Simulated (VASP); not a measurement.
# Fe (Im-3m) in VASP: further runs

The runs below take Fe through single point, with LDA.

Everything below comes from runs of VASP 6.6.1. Logs are shortened: lines on timing, memory, paths and dates and some standing lists are left out, and cuts for length are marked.

**1. The cell of the first run**

It takes space group Im-3m (No. 229, cubic). The conventional cell has a = 2.700 Å, b = 2.700 Å, c = 2.700 Å, α = 90.00°, β = 90.00°, γ = 90.00°. Within 3.1 Å of Fe (site symmetry m-3m) lie 14 Fe at 2.34 to 2.70 Å.

**2. Single point, LDA**

Contents of INCAR:

```
SYSTEM = Fe
PREC = Accurate ; ENCUT = 600
EDIFF = 1E-6 ; ISMEAR = 1
SIGMA = 0.01 ; LREAL = .FALSE.
LASPH = .TRUE. ; NELM = 120
ALGO = Normal ; ISIF = 2
LWAVE = .FALSE. ; LCHARG = .FALSE.
NBANDS = 10 ; GGA_COMPAT = .FALSE.
```

Contents of KPOINTS:

```
Automatic mesh
0
G
  16 16 16
  0 0 0
```

Contents of POSCAR:

```
Fe
1.0
   -1.3498227879      1.3498227879      1.3498227879
    1.3498227879     -1.3498227879      1.3498227879
    1.3498227879      1.3498227879     -1.3498227879
Fe
1
Direct
    0.0000000000      0.0000000000      0.0000000000
```

Potentials or basis: VASP PAW LDA potentials, release 64 (Fe).

The run is started by

```bash
cat potpaw_LDA.64/Fe/POTCAR > POTCAR
mpirun -np 1 vasp_std > vasp.out
```

OUTCAR:

```text
SYSTEM = Fe
   PREC = Accurate
   ENCUT = 600
   EDIFF = 1E-6
   ISMEAR = 1
   LREAL = .FALSE.
   LASPH = .TRUE.
   NELM = 120
   ISIF = 2

 ion  position               nearest neighbor table
   1  0.000  0.000  0.000-

  LATTYP: Found a body centered cubic cell.
 ALAT       =     2.6996455758

  Lattice vectors:

 A1 = (  -1.3498227879,   1.3498227879,   1.3498227879)
 A2 = (   1.3498227879,  -1.3498227879,   1.3498227879)
 A3 = (   1.3498227879,   1.3498227879,  -1.3498227879)

Analysis of symmetry for initial positions (statically):
=====================================================================
 Subroutine PRICEL returns:
 Original cell was already a primitive cell.

 Routine SETGRP: Setting up the symmetry group for a
 body centered cubic supercell.

 Subroutine GETGRP returns: Found 48 space group operations
 (whereof 48 operations were pure point group operations)
 out of a pool of 48 trial point group operations.

The static configuration has the point symmetry O_h .

Analysis of symmetry for dynamics (positions and initial velocities):
=====================================================================
 Subroutine PRICEL returns:
 Original cell was already a primitive cell.

 Routine SETGRP: Setting up the symmetry group for a
 body centered cubic supercell.

 Subroutine GETGRP returns: Found 48 space group operations
 (whereof 48 operations were pure point group operations)
 out of a pool of 48 trial point group operations.

The dynamic configuration has the point symmetry O_h .

 Subroutine INISYM returns: Found 48 space group operations
 (whereof 48 operations are pure point group operations),
 and found     1 'primitive' translations

----------------------------------------------------------------------------------------

                                     Primitive cell

  volume of cell :       9.8376

  direct lattice vectors                    reciprocal lattice vectors
    -1.349822788  1.349822788  1.349822788     0.000000000  0.370418995  0.370418995
     1.349822788 -1.349822788  1.349822788     0.370418995  0.000000000  0.370418995
     1.349822788  1.349822788 -1.349822788     0.370418995  0.370418995  0.000000000

  length of vectors
     2.337961650  2.337961650  2.337961650     0.523851566  0.523851566  0.523851566

  position of ions in fractional coordinates (direct lattice)
[... 75 lines left out ...]
   ENCUT  =  600.0 eV  44.10 Ry    6.64 a.u.   4.67  4.67  4.67*2*pi/ulx,y,z
   NELM   =    120;   NELMIN=  2; NELMDL= -5     # of ELM steps
   EDIFF  = 0.1E-05   stopping-criterion for ELM
   LREAL  =      F    real-space projection
   EDIFFG = 0.1E-04   stopping-criterion for IOM
   NSW    =      0    number of steps for IOM
   IBRION =     -1    ionic relax: 0-MD 1-quasi-New 2-CG
   NFREE  =      0    steps in history (QN), initial steepest desc. (CG)
   ISIF   =      2    stress and relaxation
   ISYM   =      2    0-nonsym 1-usesym 2-fastsym
   POTIM  = 0.5000    time-step for ionic-motion
   TEBEG  =    0.0;   TEEND  =   0.0 temperature during run
   PSTRESS=    0.0 pullay stress
   NELECT =       8.0000    total number of electrons
   NUPDOWN=      -1.0000    fix difference up-down
   EMIN   =  10.00;   EMAX   =-10.00  energy-range for DOS
   EFERMI =   0.00;   METHOD = LEGACY
   ISMEAR =     1;   SIGMA  =   0.01  broadening in eV -4-tet -1-fermi 0-gaus
   EFERMI_NEDOS =   21; number of points for ismear=-14 and -15
   IALGO  =     38    algorithm
   IMIX   =      4    mixing-type and parameters
     AMIX     =   0.40;   BMIX     =  1.00
     AMIX_MAG =   1.60;   BMIX_MAG =  1.00
  volume/ion in A,a.u.               =       9.84        66.39
  Fermi-wavevector in a.u.,A,eV,Ry     =   1.528064  2.887621 31.769306  2.334978
  Thomas-Fermi vector in A             =   2.635874
   LORBIT       =      0    0 simple, 1 ext, 2 COOP (PROOUT), +10 PAW based schemes
   GGA     = CA    functional components
   LHFCALC =     F    Hartree Fock is set to
   AEXX    =    0.0000 exact exchange contribution
   IVDW    =     0    specifies the selected vdW correction
   LEPSILON=     F    determine dielectric tensor
   LRPA    =     F    only Hartree local field effects (RPA)
 non-spin polarized calculation
 Methfessel and Paxton  Order N= 1 SIGMA  =   0.01
  energy-cutoff  :      600.00
  volume of cell :        9.84
 maximum number of plane-waves:       370
   NGX =  9   NGY =  9   NGZ =  9

 number of electron       8.0000004 magnetization

 Free energy of the ion-electron system (eV)
  ---------------------------------------------------
  ext. energy  EPLUGINS =         0.00000000
  ---------------------------------------------------
  free energy    TOTEN  =        -8.97785830 eV

  energy without entropy =       -8.97783449  energy(sigma->0) =       -8.97785036

 E-fermi :   7.3382     XC(G=0): -14.2756

 val. band max:        7.3339398380   @ k =   0.3125   0.1875   0.0625
 cond. band min:       7.3389840071   @ k =   0.1875   0.0625   0.0625
 fundamental gap:      0.0050441691
 Fermi energy:         7.3381662397

 k-point     1 :       0.0000    0.0000    0.0000
  band No.  band energies     occupation
      1      -1.8893      2.00000
      2       5.3659      2.00000
      3       5.3659      2.00000
      4       5.3659      2.00000
      5       7.2625      2.00000
      6       7.2625      2.00000
      7      33.6948      0.00000
      8      33.6948      0.00000
      9      33.6948      0.00000
     10      39.9505      0.00000
[... 287 lines left out ...]
 k-point    24 :       0.2500    0.1875    0.0000
  band No.  band energies     occupation
      1       2.5941      2.00000
      2       4.1803      2.00000
      3       4.7477      2.00000
      4       6.9647      2.00000
      5       7.6503      0.00000
      6       9.4139      0.00000
      7      21.3005      0.00000
      8      23.4780      0.00000
      9      29.9770      0.00000
     10      35.3753      0.00000

 [... further k-points ...]
[... 5 lines left out ...]
  --------------------------------------------------------------------------------------
  -------------------------------------------------------------------------------------
  Total       -0.0909845     -0.0909845     -0.0909845     -0.0000000      0.0000000     -0.0000000
  in kB      -14.8179391    -14.8179391    -14.8179391     -0.0000000      0.0000000     -0.0000000
  external PRESSURE =     -14.8179391 kB  Pullay stress =       0.0000000 kB

 VOLUME and BASIS-vectors are now :
 -----------------------------------------------------------------------------
  energy-cutoff  :      600.00
  volume of cell :        9.84
      direct lattice vectors                 reciprocal lattice vectors
    -1.349822788  1.349822788  1.349822788     0.000000000  0.370418995  0.370418995
     1.349822788 -1.349822788  1.349822788     0.370418995  0.000000000  0.370418995
     1.349822788  1.349822788 -1.349822788     0.370418995  0.370418995  0.000000000

 POSITION                                       TOTAL-FORCE (eV/Angst)
 -----------------------------------------------------------------------------------
      0.00000      0.00000      0.00000         0.000000     -0.000000      0.000000
 -----------------------------------------------------------------------------------
    total drift:                               -0.000000      0.000000      0.000000

  FREE ENERGIE OF THE ION-ELECTRON SYSTEM (eV)
  ---------------------------------------------------
  free  energy   TOTEN  =        -8.9778582957 eV

  energy  without entropy=       -8.9778344939  energy(sigma->0) =       -8.97785036
```

OSZICAR:

```text
N       E                     dE             d eps       ncg     rms          rms(c)
DAV:   1     0.191981687951E+02    0.19198E+02   -0.47547E+03  3020   0.124E+03
DAV:   2    -0.980129028075E+01   -0.28999E+02   -0.27736E+02  2920   0.145E+02
DAV:   3    -0.104449401645E+02   -0.64365E+00   -0.63991E+00  3192   0.271E+01
DAV:   4    -0.104480750951E+02   -0.31349E-02   -0.31342E-02  3124   0.171E+00
DAV:   5    -0.104480988232E+02   -0.23728E-04   -0.23727E-04  3166   0.146E-01    0.131E+01
DAV:   6    -0.908636727003E+01    0.13617E+01   -0.10613E+01  3128   0.551E+01    0.168E+00
DAV:   7    -0.900058313066E+01    0.85784E-01   -0.46540E-01  3188   0.115E+01    0.104E+00
DAV:   8    -0.898192081001E+01    0.18662E-01   -0.12314E-02  4308   0.960E-01    0.365E-01
DAV:   9    -0.897783709544E+01    0.40837E-02   -0.20100E-03  3242   0.425E-01    0.487E-02
DAV:  10    -0.897785733170E+01   -0.20236E-04   -0.11552E-05  3408   0.307E-02    0.161E-02
DAV:  11    -0.897785829567E+01   -0.96397E-06   -0.26526E-07  1650   0.746E-03
   1 F= -.89778583E+01 E0= -.89778504E+01  d E =-.238018E-04
```

stdout:

```text
POSCAR found type information on POSCAR Fe
 POSCAR found :  1 types and       1 ions
 scaLAPACK will be used
 LDA part: xc-table for (Slater(with rela. corr.)+CA(PZ))
 , standard interpolation
 POSCAR, INCAR and KPOINTS ok, starting setup
 FFT: planning ... GRIDC
 FFT: planning ... GRID_SOFT
 FFT: planning ... GRID
 WAVECAR not read
 entering main loop
```

It took 5.5 s on 1 thread of Intel Xeon 8481C, shared host; peak memory 0.13 GiB.

Results:

```
Free energy            : -8.9779 eV
Pressure               : -1.5 GPa
Band gap on the k mesh : zero (bands 4 and 5 overlap by 2.29 eV)
```

Levels at points of the mesh, in eV from the Fermi level:
| k point | band 2 | band 3 | band 4 | band 5 | band 6 | band 7 |
| --- | --- | --- | --- | --- | --- | --- |
| (0.00, 0.00, 0.00) | -1.97 | -1.97 | -1.97 | -0.08 | -0.08 | 26.36 |
| (0.50, 0.00, 0.00) | -3.41 | -0.08 | 0.21 | 0.57 | 1.52 | 9.24 |
| (0.50, 0.50, 0.50) | -5.14 | 1.16 | 1.16 | 1.16 | 11.07 | 11.07 |

Caveat: the run has no spin polarisation. Spin polarisation is off, so any magnetic state and its effect on volume and gap are missing.

**3. Single point, LDA**

Contents of INCAR:

```
PREC = Accurate
ENCUT = 600
EDIFF = 1E-6
ISMEAR = 0
SIGMA = 1.0
LREAL = F
LASPH = T
NELM = 120
ALGO = Normal
ISIF = 2
LWAVE = F
LCHARG = F
GGA = CA
NBANDS = 10
GGA_COMPAT = F
```

Contents of KPOINTS:

```
Automatic mesh
0
Gamma
  16 16 16
```

POSCAR is that of step 2.

Potentials or basis: VASP PAW LDA potentials, release 64 (Fe).

The run is started by

```bash
cat potpaw_LDA.64/Fe/POTCAR > POTCAR
mpirun -np 1 vasp_std > vasp.out
```

It took 8.1 s on 1 thread of Intel Xeon 8481C, shared host; peak memory 0.13 GiB.

Results (log left out):

```yaml
Free_energy: -9.5902 eV
Pressure: 8.9 GPa
Band_gap_on_the_k_mesh: zero (bands 4 and 5 overlap by 2.30 eV)
```

Levels at points of the mesh, in eV from the Fermi level:
| k point | band 1 | band 2 | band 3 | band 4 | band 5 | band 6 | band 7 | band 8 |
| --- | --- | --- | --- | --- | --- | --- | --- | --- |
| (0.00, 0.00, 0.00) | -9.25 | -1.94 | -1.94 | -1.94 | -0.02 | -0.02 | 26.32 | 26.32 |
| (0.50, 0.00, 0.00) | -5.32 | -3.38 | -0.03 | 0.26 | 0.55 | 1.56 | 9.26 | 19.57 |
| (0.50, 0.50, 0.50) | -5.12 | -5.12 | 1.21 | 1.21 | 1.21 | 11.05 | 11.05 | 11.05 |

Caveat: the cell stands under pressure; so wide a smearing shifts energies and pressures; the run has no spin polarisation. Spin polarisation is off, so any magnetic state and its effect on volume and gap are missing.

**4. Single point, LDA**

Contents of INCAR:

```
SYSTEM = Fe
PREC = Accurate
ENCUT = 600
EDIFF = 1E-6
ISMEAR = 1
SIGMA = 0.3
LREAL = .FALSE.
LASPH = .TRUE.
NELM = 120
ALGO = Normal
ISIF = 2
LWAVE = .FALSE.
LCHARG = .TRUE.
GGA = CA
LELF = .TRUE.
LVHAR = .TRUE.
NBANDS = 10
GGA_COMPAT = .FALSE.
```

Contents of KPOINTS:

```
Automatic mesh
0
G
  16 16 16
  0 0 0
```

POSCAR is that of step 3.

The run is started by

```bash
cat potpaw_LDA.64/Fe/POTCAR > POTCAR
mpirun -np 1 vasp_std > vasp.out
```

Run time: 17 s. Hardware: 1 thread of Intel Xeon 8481C, shared host; peak memory 0.13 GiB.

It converged, with:

* Free energy: -8.9797 eV
* Pressure: -1.3 GPa
* Band gap on the k mesh: zero (bands 4 and 5 overlap by 2.29 eV)

Levels at points of the mesh, in eV from the Fermi level:
| k point | band 1 | band 2 | band 3 | band 4 | band 5 | band 6 | band 7 | band 8 |
| --- | --- | --- | --- | --- | --- | --- | --- | --- |
| (0.00, 0.00, 0.00) | -9.22 | -1.97 | -1.97 | -1.97 | -0.07 | -0.07 | 26.36 | 26.36 |
| (0.50, 0.00, 0.00) | -5.32 | -3.40 | -0.08 | 0.21 | 0.58 | 1.52 | 9.25 | 19.61 |
| (0.50, 0.50, 0.50) | -5.14 | -5.14 | 1.17 | 1.17 | 1.17 | 11.08 | 11.08 | 11.08 |

Caveat: the run has no spin polarisation. Spin polarisation is off, so any magnetic state and its effect on volume and gap are missing.

**5. Single point, LDA**

Contents of INCAR:

```
PREC     = Accurate       # precision mode
ENCUT    = 600            # plane-wave cutoff, eV
EDIFF    = 1E-6           # SCF threshold, eV
ISMEAR   = 1              # smearing method
SIGMA    = 0.1            # smearing width, eV
LREAL    = False          # projectors in reciprocal space
LASPH    = True           # aspherical terms in the spheres
NELM     = 120            # most SCF steps
ALGO     = Normal         # electronic algorithm
ISIF     = 2              # what is computed and relaxed
LWAVE    = False          # write WAVECAR
LCHARG   = False          # write CHGCAR
NBANDS   = 10             # bands
GGA_COMPAT= False
```

Contents of KPOINTS:

```
regular mesh
0
Gamma
  16 16 16
```

POSCAR is that of step 4.

The run is started by

```bash
cat potpaw_LDA.64/Fe/POTCAR > POTCAR
mpirun -np 1 vasp_std > vasp.out
```

Run time: 13 s. Hardware: 1 thread of Intel Xeon (Emerald Rapids), shared host; peak memory 0.13 GiB.

Results (log left out):

| Item | Value |
| --- | --- |
| Free energy | -8.9781 eV |
| Pressure | -1.5 GPa |
| Band gap on the k mesh | zero (bands 4 and 5 overlap by 2.29 eV) |

Levels at points of the mesh, in eV from the Fermi level:
| k point | band 1 | band 2 | band 3 | band 4 | band 5 | band 6 | band 7 | band 8 | band 9 |
| --- | --- | --- | --- | --- | --- | --- | --- | --- | --- |
| (0.00, 0.00, 0.00) | -9.23 | -1.97 | -1.97 | -1.97 | -0.08 | -0.08 | 26.36 | 26.36 | 26.36 |
| (0.50, 0.00, 0.00) | -5.32 | -3.40 | -0.08 | 0.20 | 0.57 | 1.52 | 9.24 | 19.60 | 22.69 |
| (0.50, 0.50, 0.50) | -5.15 | -5.15 | 1.16 | 1.16 | 1.16 | 11.07 | 11.07 | 11.07 | 17.71 |

Caveat: the run has no spin polarisation.

**6. Single point, LDA**

Contents of INCAR:

```
SYSTEM = Fe
PREC = Accurate ; ENCUT = 600
EDIFF = 1E-6 ; ISMEAR = 1
SIGMA = 0.2 ; LREAL = .False.
LASPH = .True. ; NELM = 120
ALGO = Normal ; ISIF = 2
LWAVE = .False. ; LCHARG = .False.
GGA = CA ; NBANDS = 10
GGA_COMPAT = .False.
```

Contents of KPOINTS:

```
regular mesh
0
Gamma
  16 16 16
  0 0 0
```

POSCAR is that of step 5.

Potentials or basis: VASP PAW LDA potentials, release 64 (Fe).

The run is started by

```bash
cat potpaw_LDA.64/Fe/POTCAR > POTCAR
mpirun -np 1 vasp_std > vasp.out
```

OUTCAR:

```text
SYSTEM = Fe
   PREC = Accurate
   ENCUT = 600
   EDIFF = 1E-6
   ISMEAR = 1
   LREAL = .False.
   LASPH = .True.
   NELM = 120
   ISIF = 2
   GGA = CA

 ion  position               nearest neighbor table
   1  0.000  0.000  0.000-

  LATTYP: Found a body centered cubic cell.
 ALAT       =     2.6996455758

  Lattice vectors:

 A1 = (  -1.3498227879,   1.3498227879,   1.3498227879)
 A2 = (   1.3498227879,  -1.3498227879,   1.3498227879)
 A3 = (   1.3498227879,   1.3498227879,  -1.3498227879)
[... 490 lines left out ...]
     10      35.3752      0.00000

 [... further k-points ...]

------------------------ aborting loop because EDIFF is reached ----------------------------------------

  FORCE on cell =-STRESS in cart. coord.  units (eV):
  Direction    XX          YY          ZZ          XY          YZ          ZX
  --------------------------------------------------------------------------------------
  -------------------------------------------------------------------------------------
  Total       -0.0905537     -0.0905537     -0.0905537      0.0000000      0.0000000      0.0000000
  in kB      -14.7477779    -14.7477779    -14.7477779      0.0000000      0.0000000      0.0000000
  external PRESSURE =     -14.7477779 kB  Pullay stress =       0.0000000 kB

 VOLUME and BASIS-vectors are now :
 -----------------------------------------------------------------------------
  energy-cutoff  :      600.00
  volume of cell :        9.84
      direct lattice vectors                 reciprocal lattice vectors
    -1.349822788  1.349822788  1.349822788     0.000000000  0.370418995  0.370418995
     1.349822788 -1.349822788  1.349822788     0.370418995  0.000000000  0.370418995
     1.349822788  1.349822788 -1.349822788     0.370418995  0.370418995  0.000000000

 POSITION                                       TOTAL-FORCE (eV/Angst)
 -----------------------------------------------------------------------------------
      0.00000      0.00000      0.00000        -0.000000     -0.000000      0.000000
 -----------------------------------------------------------------------------------
    total drift:                                0.000000     -0.000000      0.000000

  FREE ENERGIE OF THE ION-ELECTRON SYSTEM (eV)
  ---------------------------------------------------
  free  energy   TOTEN  =        -8.9781891010 eV

  energy  without entropy=       -8.9774010884  energy(sigma->0) =       -8.97792643
```

stdout:

```text
POSCAR found type information on POSCAR Fe
 POSCAR found :  1 types and       1 ions
 scaLAPACK will be used
 LDA part: xc-table for (Slater(with rela. corr.)+CA(PZ))
 , standard interpolation
 POSCAR, INCAR and KPOINTS ok, starting setup
 FFT: planning ... GRIDC
 FFT: planning ... GRID_SOFT
 FFT: planning ... GRID
 WAVECAR not read
 entering main loop
```

Wall time 15 s (1 thread of Intel Xeon 8481C, shared host); peak memory 0.13 GiB.

Results:

| Property | Result |
| --- | --- |
| Free energy | -8.9782 eV |
| Pressure | -1.5 GPa |
| Band gap on the k mesh | zero (bands 4 and 5 overlap by 2.29 eV) |

Levels at points of the mesh, in eV from the Fermi level:
```tsv
k point	band 2	band 3	band 4	band 5	band 6	band 7
(0.00, 0.00, 0.00)	-1.97	-1.97	-1.97	-0.08	-0.08	26.36
(0.50, 0.00, 0.00)	-3.40	-0.08	0.20	0.57	1.52	9.24
(0.50, 0.50, 0.50)	-5.15	1.16	1.16	1.16	11.07	11.07
```

Caveat: the run has no spin polarisation.

**7. The runs side by side**

```tsv
smearing	gap on the mesh (eV)	pressure (GPa)
methfessel-paxton 0.01 eV	none	-1.5
gaussian 1 eV	none	8.9
methfessel-paxton 0.3 eV	none	-1.3
methfessel-paxton 0.1 eV	none	-1.5
methfessel-paxton 0.2 eV	none	-1.5
```

Alike in all rows: task single point; level LDA; potentials or basis VASP PAW LDA potentials, release 64 (Fe); no spin polarisation; cell as given; k mesh 16 × 16 × 16; cutoff (eV) 600.

Caveats: the run has no spin polarisation; the cell stands under pressure (at least some runs); so wide a smearing shifts energies and pressures (at least some runs).

Total energies depend on the potentials used, so only differences within one code and one set of settings carry meaning.
